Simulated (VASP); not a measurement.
# Hg (P6/mmm) in VASP: further runs, part 2 of 2

VASP 6.6.1. The steps go on from the part before.

## Step 5: Single point, PBEsol

Contents of INCAR:

```
SYSTEM = Hg
PREC = Accurate
ENCUT = 500
EDIFF = 1E-6
ISMEAR = -1
SIGMA = 0.051703999572871064
LREAL = .False.
LASPH = .True.
NELM = 120
ALGO = Normal
ISIF = 2
LWAVE = .False.
LCHARG = .False.
GGA = PS
NBANDS = 25
GGA_COMPAT = .False.
```

Contents of KPOINTS:

```
Automatic mesh
0
Gamma
  6 6 6
  0 0 0
```

Contents of POSCAR:

```
Hg
1.0
    4.5400020208      0.0000000000      0.0000000000
   -2.2700010104      3.9317570832      0.0000000000
    0.0000000000      0.0000000000      3.8700000000
Hg
3
Direct
    0.3333333333      0.6666666667      0.5000000000
    0.0000000000      0.0000000000      0.0000000000
    0.6666666667      0.3333333333      0.5000000000
```

Potentials or basis: VASP PAW PBE potentials, release 64 (Hg).

Run with:

```bash
$ cat potpaw_PBE.64/Hg/POTCAR > POTCAR
$ mpirun -np 1 vasp_std > vasp.out
```

OUTCAR:

```text
SYSTEM = Hg
   PREC = Accurate
   ENCUT = 500
   EDIFF = 1E-6
   ISMEAR = -1
   LREAL = .False.
   LASPH = .True.
   NELM = 120
   ISIF = 2
   GGA = PS

 ion  position               nearest neighbor table
   1  0.333  0.667  0.500-   3 2.62   3 2.62   3 2.62   2 3.26   2 3.26   2 3.26   2 3.26   2 3.26
                             2 3.26
   2  0.000  0.000  0.000-   1 3.26   3 3.26   1 3.26   3 3.26   1 3.26   1 3.26   3 3.26   3 3.26
                             3 3.26   3 3.26   1 3.26   1 3.26
   3  0.667  0.333  0.500-   1 2.62   1 2.62   1 2.62   2 3.26   2 3.26   2 3.26   2 3.26   2 3.26
                             2 3.26

  LATTYP: Found a hexagonal cell.
 ALAT       =     4.5400020208
 C/A-ratio  =     0.8524225281

  Lattice vectors:

 A1 = (   4.5400020208,   0.0000000000,   0.0000000000)
 A2 = (  -2.2700010104,   3.9317570832,   0.0000000000)
 A3 = (   0.0000000000,   0.0000000000,   3.8700000000)

Analysis of symmetry for initial positions (statically):
=====================================================================
 Subroutine PRICEL returns:
 Original cell was already a primitive cell.

 Routine SETGRP: Setting up the symmetry group for a
 hexagonal supercell.

[... 163 lines left out ...]
  ---------------------------------------------------
  free energy    TOTEN  =        -1.01018950 eV

  energy without entropy =       -0.99724308  energy(sigma->0) =       -1.00371629

 E-fermi :   2.9359     XC(G=0): -11.1106

 val. band max:        2.9132986358   @ k =   0.1667   0.1667   0.3333
 cond. band min:       2.9403256179   @ k =   0.3333  -0.0000   0.0000
 fundamental gap:      0.0270269821
 Fermi energy:         2.9359387637

 k-point     1 :       0.0000    0.0000    0.0000
  band No.  band energies     occupation
      1      -7.0682      2.00000
      2      -5.2861      2.00000
      3      -5.0226      2.00000
      4      -5.0226      2.00000
      5      -4.8042      2.00000
      6      -4.8042      2.00000
[... 661 lines left out ...]
     24      12.8461      0.00000
     25      13.9902      0.00000

 [... further k-points ...]
[... 5 lines left out ...]
  --------------------------------------------------------------------------------------
  -------------------------------------------------------------------------------------
  Total        5.3296994      5.3296994      0.2111272      0.0000000     -0.0000000      0.0000000
  in kB      123.6117094    123.6117094      4.8966739      0.0000000     -0.0000000      0.0000000
  external PRESSURE =      84.0400309 kB  Pullay stress =       0.0000000 kB

 VOLUME and BASIS-vectors are now :
 -----------------------------------------------------------------------------
  energy-cutoff  :      500.00
  volume of cell :       69.08
      direct lattice vectors                 reciprocal lattice vectors
     4.540002021  0.000000000  0.000000000     0.220264219  0.127169606  0.000000000
    -2.270001010  3.931757083  0.000000000     0.000000000  0.254339212  0.000000000
     0.000000000  0.000000000  3.870000000     0.000000000  0.000000000  0.258397933

 POSITION                                       TOTAL-FORCE (eV/Angst)
 -----------------------------------------------------------------------------------
     -0.00000      2.62117      1.93500        -0.000000      0.000000      0.000000
      0.00000      0.00000      0.00000         0.000000      0.000000     -0.000000
      2.27000      1.31059      1.93500         0.000000      0.000000     -0.000000
 -----------------------------------------------------------------------------------
    total drift:                                0.000000     -0.000000     -0.000000

  FREE ENERGIE OF THE ION-ELECTRON SYSTEM (eV)
  ---------------------------------------------------
  free  energy   TOTEN  =        -1.0101895017 eV

  energy  without entropy=       -0.9972430760  energy(sigma->0) =       -1.00371629
```

It took 29 s on 1 thread of Intel Xeon Platinum 8259CL at 2.50GHz (Skylake/Cascade Lake), shared host; peak memory 0.19 GiB.

What came out:

```yaml
Free_energy: -1.0102 eV
Pressure: 8.4 GPa
Band_gap_on_the_k_mesh: zero (bands 18 and 19 overlap by 6.14 eV)
```

Caveat: the stress differs along the axes, from 0 to 12 GPa; the PAW data sets were made with another functional, which shifts forces and pressure a little; spin-orbit coupling is left out, which moves the levels of the heavy elements.

## Step 6: Single point, PBE+D3(BJ)

Contents of INCAR:

```
  PREC = Accurate
  ENCUT = 500
  EDIFF = 1E-6
  ISMEAR = 0
  SIGMA = 0.1
  LREAL = False
  LASPH = True
  NELM = 120
  ALGO = Normal
  ISIF = 2
  LWAVE = False
  LCHARG = False
  GGA = PE
  IVDW = 12
  NBANDS = 25
  GGA_COMPAT = False
```

Contents of KPOINTS:

```
Automatic mesh
0
Gamma
  6 6 6
```

POSCAR is that of step 5.

Potentials or basis: VASP PAW PBE potentials, release 64 (Hg).

Run with:

```bash
$ cat potpaw_PBE.64/Hg/POTCAR > POTCAR
$ mpirun -np 1 vasp_std > vasp.out
```

Run time: 30 s. Hardware: 1 thread of Intel Xeon Platinum 8259CL at 2.50GHz (Skylake/Cascade Lake), shared host; peak memory 0.2 GiB.

The run converged. Its results:

```
Free energy                : -0.8416 eV
Pressure                   : 10.6 GPa
Band gap on the k mesh     : zero (bands 18 and 19 overlap by 6.12 eV)
Dispersion energy per atom : -0.457 eV
```

Stress tensor (GPa, compression positive):
```
15.05  0.00  0.00
 0.00 15.05  0.00
 0.00  0.00  1.61
```

Levels at points of the mesh, in eV from the Fermi level:
```
           k point  band 14  band 15  band 16  band 17  band 18  band 19  band 20  band 21  band 22  band 23
(0.00, 0.00, 0.00)    -6.68    -5.97    -5.97     0.43     1.98     2.68     3.61     3.61     3.88     3.88
(0.50, 0.00, 0.00)    -6.29    -5.92    -5.75    -5.01    -0.64     0.33     6.12     6.17     7.08     7.80
(0.00, 0.00, 0.50)    -6.09    -6.09    -6.08    -5.18     4.25     4.25     4.27     4.87     5.34     5.67
(0.50, 0.00, 0.50)    -6.09    -6.04    -3.95    -3.12    -2.30    -1.21     2.33     3.49     3.93     4.95
```

Caveat: three body term missing; the stress differs along the axes, from 2 to 15 GPa; spin-orbit coupling is left out, which moves the levels of the heavy elements.

## Step 7: Overview

```tsv
level	k mesh	smearing	gap on the mesh (eV)	pressure (GPa)
PBE	6 × 6 × 4	gaussian 0.1 eV	none	13.6
PBE	6 × 6 × 6	tetrahedron	none	14.1
PBEsol	6 × 6 × 6	fermi-dirac 0.051704 eV	none	8.4
PBE+D3(BJ)	6 × 6 × 6	gaussian 0.1 eV	none	10.6
```

Alike in all rows: task single point; potentials or basis VASP PAW PBE potentials, release 64 (Hg); no spin polarisation; cell as given; cutoff (eV) 500.

Caveats: some runs use coarse meshes; spin-orbit coupling is left out, which moves the levels of the heavy elements; the stress differs along the axes, from 4 to 19 GPa (at least some runs); tetrahedron occupations give inexact forces and stress in metals (at least some runs); the stress differs along the axes, from 0 to 12 GPa (at least some runs); the PAW data sets were made with another functional, which shifts forces and pressure a little (at least some runs); three body term missing (at least some runs); the stress differs along the axes, from 2 to 15 GPa (at least some runs).

Absolute energies hang on the potentials; compare differences alone.

The gap in the log of VASP goes by the Fermi energy; the results here count the filled bands.